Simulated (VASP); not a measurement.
# InSb in VASP: further runs

Runs on InSb. Level: PBE+D3(BJ). Tasks: single point.

Everything below comes from runs of VASP 6.6.1. Logs are shortened: lines on timing, memory, paths and dates and some standing lists are left out, and cuts for length are marked.

### 1 The cell of the first run

The cell holds a slab with vacuum, 4 atoms: a = 4.645 Å, b = 4.645 Å, c = 19.049 Å, α = 90.00°, β = 90.00°, γ = 120.00°.

### 2 Single point, PBE+D3(BJ) (layers slid over each other)

The input, INCAR:

```
  PREC = Accurate
  ENCUT = 400
  EDIFF = 1E-6
  ISMEAR = 0
  SIGMA = 0.05
  LREAL = False
  LASPH = True
  NELM = 120
  ALGO = Normal
  ISIF = 2
  LWAVE = False
  LCHARG = True
  LDIPOL = True
  IDIPOL = 3
  DIPOL = 0.5 0.5 0.378
  GGA = PE
  IVDW = 12
  LELF = True
  LVHAR = True
  LVACPOTAV = True
  NBANDS = 26
  GGA_COMPAT = False
  NELMDL = -8
```

The input, KPOINTS:

```
regular mesh
0
Gamma
  6 6 1
```

The input, POSCAR:

```
InSb
1.0
    4.6453220953      0.0000000000      0.0000000000
   -2.3226610477      4.0229669433      0.0000000000
    0.0000000000      0.0000000000     19.0491157136
In Sb
2 2
Direct
    0.3333333333      0.6666666667      0.2768925307
    0.8888888889      1.4444444444      0.5196627425
    0.6666666667      0.3333333333      0.2362314381
    1.2222222222      1.1111111111      0.4790016499
```

Potentials or basis: VASP PAW PBE potentials, release 64 (In_d, Sb).

The run is started by

```
> cat potpaw_PBE.64/In_d/POTCAR potpaw_PBE.64/Sb/POTCAR > POTCAR
> mpirun -np 1 vasp_std > vasp.out
```

OUTCAR:

```text
PREC = Accurate
   ENCUT = 400
   EDIFF = 1E-6
   ISMEAR = 0
   LREAL = False
   LASPH = True
   NELM = 120
   ISIF = 2
   GGA = PE
   IVDW = 12
   NELMDL = -8
 IVDW          = 12

 ion  position               nearest neighbor table
   1  0.333  0.667  0.277-   3 2.79   3 2.79   3 2.79
   2  0.889  0.444  0.520-   4 2.79   4 2.79   4 2.79
   3  0.667  0.333  0.236-   1 2.79   1 2.79   1 2.79
   4  0.222  0.111  0.479-   2 2.79   2 2.79   2 2.79

  LATTYP: Found a hexagonal cell.
 ALAT       =     4.6453220953
 C/A-ratio  =     4.1007093422

  Lattice vectors:

 A1 = (   4.6453220953,   0.0000000000,   0.0000000000)
 A2 = (  -2.3226610477,   4.0229669433,   0.0000000000)
 A3 = (   0.0000000000,   0.0000000000,  19.0491157136)

Analysis of symmetry for initial positions (statically):
=====================================================================
 Subroutine PRICEL returns:
 Original cell was already a primitive cell.

 Routine SETGRP: Setting up the symmetry group for a
 hexagonal supercell.

 Subroutine GETGRP returns: Found  2 space group operations
 (whereof  2 operations were pure point group operations)
 out of a pool of 24 trial point group operations.

The static configuration has the point symmetry C_1h.

Analysis of symmetry for dynamics (positions and initial velocities):
=====================================================================
 Subroutine PRICEL returns:
 Original cell was already a primitive cell.

 Routine SETGRP: Setting up the symmetry group for a
 hexagonal supercell.

 Subroutine GETGRP returns: Found  2 space group operations
 (whereof  2 operations were pure point group operations)
 out of a pool of 24 trial point group operations.

The dynamic configuration has the point symmetry C_1h.

 Subroutine INISYM returns: Found  2 space group operations
 (whereof  2 operations are pure point group operations),
 and found     1 'primitive' translations

----------------------------------------------------------------------------------------

                                     Primitive cell

  volume of cell :     355.9894

  direct lattice vectors                    reciprocal lattice vectors
     4.645322095  0.000000000  0.000000000     0.215270326  0.124286380  0.000000000
    -2.322661048  4.022966943  0.000000000     0.000000000  0.248572761  0.000000000
     0.000000000  0.000000000 19.049115714     0.000000000  0.000000000  0.052495875

  length of vectors
     4.645322095  4.645322095 19.049115714     0.248572761  0.248572761  0.052495875

  position of ions in fractional coordinates (direct lattice)
     0.333333333  0.666666667  0.276892531
     0.888888889  0.444444444  0.519662743
     0.666666667  0.333333333  0.236231438
     0.222222222  0.111111111  0.479001650

  ion indices of the primitive-cell ions
   primitive index   ion index
                 1           1
                 2           2
                 3           3
                 4           4

----------------------------------------------------------------------------------------

 KPOINTS: regular mesh

Automatic generation of k-mesh.
 Grid dimensions read from file:
 generate k-points for:    6    6    1

 Generating k-lattice:

  Cartesian coordinates                     Fractional coordinates (reciprocal lattice)
     0.035878388  0.020714397  0.000000000     0.166666667  0.000000000  0.000000000
     0.000000000  0.041428793  0.000000000     0.000000000  0.166666667  0.000000000
     0.000000000  0.000000000  0.052495875     0.000000000  0.000000000  1.000000000

  Length of vectors
     0.041428793  0.041428793  0.052495875

  Shift w.r.t. Gamma in fractional coordinates (k-lattice)
     0.000000000  0.000000000  0.000000000

 Subroutine IBZKPT returns following result:
 ===========================================

 Found     13 irreducible k-points:

 Following reciprocal coordinates:
            Coordinates               Weight
  0.000000  0.000000  0.000000      1.000000
  0.166667 -0.000000  0.000000      2.000000
  0.000000  0.166667  0.000000      4.000000
  0.333333 -0.000000  0.000000      2.000000
  0.000000  0.333333  0.000000      4.000000
  0.500000 -0.000000  0.000000      1.000000
  0.000000  0.500000  0.000000      2.000000
  0.166667  0.166667  0.000000      4.000000
 -0.166667  0.333333  0.000000      2.000000
  0.333333  0.166667  0.000000      4.000000
 -0.166667  0.500000  0.000000      4.000000
  0.500000  0.333333  0.000000      4.000000
  0.333333  0.333333  0.000000      2.000000
   k-points           NKPTS =     13   k-points in BZ     NKDIM =     13   number of bands    NBANDS=     26
   number of dos      NEDOS =    301   number of ions     NIONS =      4
   total plane-waves  NPLWV = 113400
   dimension x,y,z NGX =    30 NGY =   30 NGZ =  126
   dimension x,y,z NGXF=    60 NGYF=   60 NGZF=  252
   ions per type =               2   2
   NGX,Y,Z   is equivalent  to a cutoff of  10.74, 10.74, 11.00 a.u.
   NGXF,Y,Z  is equivalent  to a cutoff of  21.47, 21.47, 21.99 a.u.
 SYSTEM =  unknown system
   PREC   = accura    normal or accurate (medium, high low for compatibility)
   ISTART =      0    job   : 0-new  1-cont  2-samecut
   ICHARG =      2    charge: 1-file 2-atom 10-const
   ISPIN  =      1    spin polarized calculation?
   LNONCOLLINEAR =      F non collinear calculations
   LSORBIT =      F    spin-orbit coupling
   LASPH  =      T    aspherical Exc in radial PAW
   ENCUT  =  400.0 eV  29.40 Ry    5.42 a.u.   7.58  7.58 31.06*2*pi/ulx,y,z
   NELM   =    120;   NELMIN=  2; NELMDL= -8     # of ELM steps
   EDIFF  = 0.1E-05   stopping-criterion for ELM
   LREAL  =      F    real-space projection
   EDIFFG = 0.1E-04   stopping-criterion for IOM
   NSW    =      0    number of steps for IOM
   IBRION =     -1    ionic relax: 0-MD 1-quasi-New 2-CG
   NFREE  =      0    steps in history (QN), initial steepest desc. (CG)
   ISIF   =      2    stress and relaxation
   ISYM   =      2    0-nonsym 1-usesym 2-fastsym
   POTIM  = 0.5000    time-step for ionic-motion
   TEBEG  =    0.0;   TEEND  =   0.0 temperature during run
   PSTRESS=    0.0 pullay stress
   NELECT =      36.0000    total number of electrons
   NUPDOWN=      -1.0000    fix difference up-down
   EMIN   =  10.00;   EMAX   =-10.00  energy-range for DOS
   EFERMI =   0.00;   METHOD = LEGACY
   ISMEAR =     0;   SIGMA  =   0.05  broadening in eV -4-tet -1-fermi 0-gaus
   EFERMI_NEDOS =   21; number of points for ismear=-14 and -15
   IALGO  =     38    algorithm
   IMIX   =      4    mixing-type and parameters
     AMIX     =   0.40;   BMIX     =  1.00
     AMIX_MAG =   1.60;   BMIX_MAG =  1.00
  volume/ion in A,a.u.               =      89.00       600.58
  Fermi-wavevector in a.u.,A,eV,Ry     =   0.762717  1.441326  7.915011  0.581737
  Thomas-Fermi vector in A             =   1.862240
   LORBIT       =      0    0 simple, 1 ext, 2 COOP (PROOUT), +10 PAW based schemes
   GGA     = PE    functional components
   LHFCALC =     F    Hartree Fock is set to
   AEXX    =    0.0000 exact exchange contribution
   IVDW    =    12    specifies the selected vdW correction
   LEPSILON=     F    determine dielectric tensor
   LRPA    =     F    only Hartree local field effects (RPA)
 non-spin polarized calculation
 Gauss-broadening in eV      SIGMA  =   0.05
  energy-cutoff  :      400.00
  volume of cell :      355.99
 maximum number of plane-waves:      6493
   NGX = 15   NGY = 15   NGZ = 63

 number of electron      36.0000016 magnetization

 dipolmoment           0.000000      0.000000     -0.124168 electrons x Angstroem

 Free energy of the ion-electron system (eV)
  ---------------------------------------------------
  ext. energy  EPLUGINS =         0.00000000
  ---------------------------------------------------
  free energy    TOTEN  =       -12.40374743 eV

  energy without entropy =      -12.40374279  energy(sigma->0) =      -12.40374511

 E-fermi :  -0.8063     XC(G=0):  -4.1713

 val. band max:       -0.9335596616   @ k =   0.0000   0.0000   0.0000
 cond. band min:      -0.6853770238   @ k =   0.0000   0.0000   0.0000
 fundamental gap:      0.2481826378
 Fermi energy:        -0.8062777564

 k-point     1 :       0.0000    0.0000    0.0000
  band No.  band energies     occupation
      1     -15.6828      2.00000
      2     -15.6201      2.00000
      3     -15.6192      2.00000
      4     -15.5459      2.00000
      5     -15.5446      2.00000
      6     -15.1600      2.00000
[... 18 lines left out ...]
     25       3.1754      0.00000
     26       3.1854      0.00000

 k-point     2 :       0.1667   -0.0000    0.0000
  band No.  band energies     occupation
      1     -15.6781      2.00000
      2     -15.6252      2.00000
      3     -15.6191      2.00000
      4     -15.5486      2.00000
      5     -15.5388      2.00000
      6     -15.1554      2.00000
[... 18 lines left out ...]
     25       3.3448      0.00000
     26       3.4772      0.00000

 k-point     3 :       0.0000    0.1667    0.0000
  band No.  band energies     occupation
      1     -15.6782      2.00000
      2     -15.6257      2.00000
      3     -15.6185      2.00000
      4     -15.5476      2.00000
      5     -15.5397      2.00000
      6     -15.1553      2.00000
[... 18 lines left out ...]
     25       3.3838      0.00000
     26       3.4724      0.00000

 k-point     4 :       0.3333   -0.0000    0.0000
  band No.  band energies     occupation
      1     -15.6707      2.00000
      2     -15.6352      2.00000
      3     -15.6179      2.00000
      4     -15.5538      2.00000
      5     -15.5265      2.00000
      6     -15.1487      2.00000
[... 18 lines left out ...]
     25       4.4484      0.00000
     26       4.5214      0.00000
[... 177 lines left out ...]
      1     -15.6668      2.00000
      2     -15.6389      2.00000
      3     -15.6187      2.00000
      4     -15.5537      2.00000
      5     -15.5233      2.00000
      6     -15.1429      2.00000
[... 18 lines left out ...]
     25       4.3052      0.00000
     26       4.8564      0.00000

 k-point    12 :       0.5000    0.3333    0.0000
  band No.  band energies     occupation
      1     -15.6666      2.00000
      2     -15.6389      2.00000
      3     -15.6188      2.00000
      4     -15.5539      2.00000
      5     -15.5231      2.00000
      6     -15.1431      2.00000
[... 18 lines left out ...]
     25       4.3758      0.00000
     26       4.8015      0.00000

 k-point    13 :       0.3333    0.3333    0.0000
  band No.  band energies     occupation
      1     -15.6613      2.00000
      2     -15.6422      2.00000
      3     -15.6203      2.00000
      4     -15.5535      2.00000
      5     -15.5229      2.00000
      6     -15.1380      2.00000
[... 18 lines left out ...]
     25       4.4020      0.00000
     26       4.7466      0.00000

------------------------ aborting loop because EDIFF is reached ----------------------------------------

 Edisp (eV)   -0.77498

 E8    (eV) :    -0.3836

  FORCE on cell =-STRESS in cart. coord.  units (eV):
  Direction    XX          YY          ZZ          XY          YZ          ZX
  --------------------------------------------------------------------------------------
  -------------------------------------------------------------------------------------
  Total      -0.12100    -0.20427    -0.64076     0.07211    -0.05341    -0.09251
  in kB      -0.54459    -0.91936    -2.88382     0.32456    -0.24038    -0.41635
  external pressure =       -1.45 kB  Pullay stress =        0.00 kB

 VOLUME and BASIS-vectors are now :
 -----------------------------------------------------------------------------
  energy-cutoff  :      400.00
  volume of cell :      355.99
      direct lattice vectors                 reciprocal lattice vectors
     4.645322095  0.000000000  0.000000000     0.215270326  0.124286380  0.000000000
    -2.322661048  4.022966943  0.000000000     0.000000000  0.248572761  0.000000000
     0.000000000  0.000000000 19.049115714     0.000000000  0.000000000  0.052495875

 POSITION                                       TOTAL-FORCE (eV/Angst)
 -----------------------------------------------------------------------------------
     -0.00000      2.68198      5.27456        -0.017129     -0.009890      0.145764
      3.09688      1.78799      9.89912         0.006903      0.003986      0.000876
      2.32266      1.34099      4.50000         0.035459      0.020472      0.006507
      0.77422      0.44700      9.12456        -0.025233     -0.014568     -0.153146
 -----------------------------------------------------------------------------------
    total drift:                               -0.000628     -0.000364      0.001534

  FREE ENERGIE OF THE ION-ELECTRON SYSTEM (eV)
  ---------------------------------------------------
  free  energy   TOTEN  =       -13.1787265277 eV

  energy  without entropy=      -13.1787218929  energy(sigma->0) =      -13.17872421

 vacuum level on the upper side and lower side of the slab         2.985         4.188
```

Wall time 1.8 min (1 thread of Intel Xeon (Emerald Rapids), shared host); peak memory 0.37 GiB.

What came out:

- Free energy: -13.1787 eV
- Largest force: 0.156 eV/Å
- Band gap on the k mesh: 0.25 eV
- Dispersion energy per atom: -0.194 eV

Forces in eV/Å, atoms in the order of the input:
```
In  -0.017 -0.010  0.146
In   0.007  0.004  0.001
Sb   0.035  0.020  0.007
Sb  -0.025 -0.015 -0.153
```

Levels at points of the mesh, in eV from the valence-band top:
```csv
k point,band 14,band 15,band 16,band 17,band 18,band 19,band 20,band 21,band 22,band 23
"(0.00, 0.00, 0.00)",-2.14,-0.54,-0.53,0.00,0.00,0.25,0.75,2.28,3.52,3.56
"(0.50, 0.00, 0.00)",-4.99,-1.71,-1.15,-1.13,-0.60,0.73,1.28,1.87,2.52,4.68
"(0.00, 0.50, 0.00)",-4.98,-1.70,-1.25,-1.13,-0.41,0.52,1.44,1.80,2.46,4.63
```

Caveat: the cell differs from its parent crystal (layers slid over each other); semilocal functionals underestimate gaps, and a narrow one can read as zero; spin-orbit coupling is left out, which moves the levels of the heavy elements.

### 3 Single point, PBE+D3(BJ) (layers slid over each other)

The input, INCAR:

```
SYSTEM = InSb
ALGO     = Normal         ! electronic algorithm
DIPOL    = 0.5 0.5 0.378
EDIFF    = 1E-6           ! SCF threshold, eV
ENCUT    = 400            ! plane-wave cutoff, eV
GGA      = PE             ! functional
GGA_COMPAT= .FALSE.      
IDIPOL   = 3            
ISIF     = 2              ! what is computed and relaxed
ISMEAR   = 0              ! smearing method
IVDW     = 12             ! dispersion correction
LASPH    = .TRUE.         ! aspherical terms in the spheres
LCHARG   = .FALSE.        ! write CHGCAR
LDIPOL   = .TRUE.       
LREAL    = .FALSE.        ! projectors in reciprocal space
LWAVE    = .FALSE.        ! write WAVECAR
NBANDS   = 26             ! bands
NELM     = 120            ! most SCF steps
NELMDL   = -8           
PREC     = Accurate       ! precision mode
SIGMA    = 0.05           ! smearing width, eV
```

The input, KPOINTS:

```
k-points
0
G
  6 6 1
  0 0 0
```

The input, POSCAR:

```
InSb
1.0
    4.6453220953      0.0000000000      0.0000000000
   -2.3226610477      4.0229669433      0.0000000000
    0.0000000000      0.0000000000     19.0491157136
In Sb
2 2
Direct
    0.3333333333      0.6666666667      0.2768925307
    0.2222222222      1.1111111111      0.5196627425
    0.6666666667      0.3333333333      0.2362314381
    0.5555555556      0.7777777778      0.4790016499
```

Potentials or basis: VASP PAW PBE potentials, release 64 (In_d, Sb).

The run is started by

```
> cat potpaw_PBE.64/In_d/POTCAR potpaw_PBE.64/Sb/POTCAR > POTCAR
> mpirun -np 1 vasp_std > vasp.out
```

Run time: 2.9 min. Hardware: 1 thread of Intel Xeon 8481C, shared host; peak memory 0.37 GiB.

Results (log left out):

- Free energy: -13.2521 eV
- Largest force: 0.297 eV/Å
- Band gap on the k mesh: 0.08 eV
- Dispersion energy per atom: -0.193 eV

Forces on the atoms (eV/Å):
```
In   0.025  0.015  0.295
In   0.030  0.018 -0.033
Sb   0.031  0.018 -0.015
Sb  -0.087 -0.050 -0.248
```

Levels at points of the mesh, in eV from the valence-band top:
| k point | band 14 | band 15 | band 16 | band 17 | band 18 | band 19 | band 20 | band 21 | band 22 | band 23 |
| --- | --- | --- | --- | --- | --- | --- | --- | --- | --- | --- |
| (0.00, 0.00, 0.00) | -2.14 | -0.74 | -0.74 | -0.01 | 0.00 | 0.08 | 0.74 | 2.03 | 3.36 | 3.39 |
| (0.50, 0.00, 0.00) | -4.99 | -1.90 | -1.53 | -1.16 | -0.41 | 0.59 | 1.33 | 1.60 | 2.38 | 4.63 |
| (0.00, 0.50, 0.00) | -5.00 | -1.90 | -1.41 | -1.15 | -0.62 | 0.54 | 1.47 | 1.60 | 2.49 | 4.56 |

Caveat: the cell differs from its parent crystal (layers slid over each other); semilocal functionals underestimate gaps, and a narrow one can read as zero; spin-orbit coupling is left out, which moves the levels of the heavy elements.

(Part 1 of 2 ends here.)
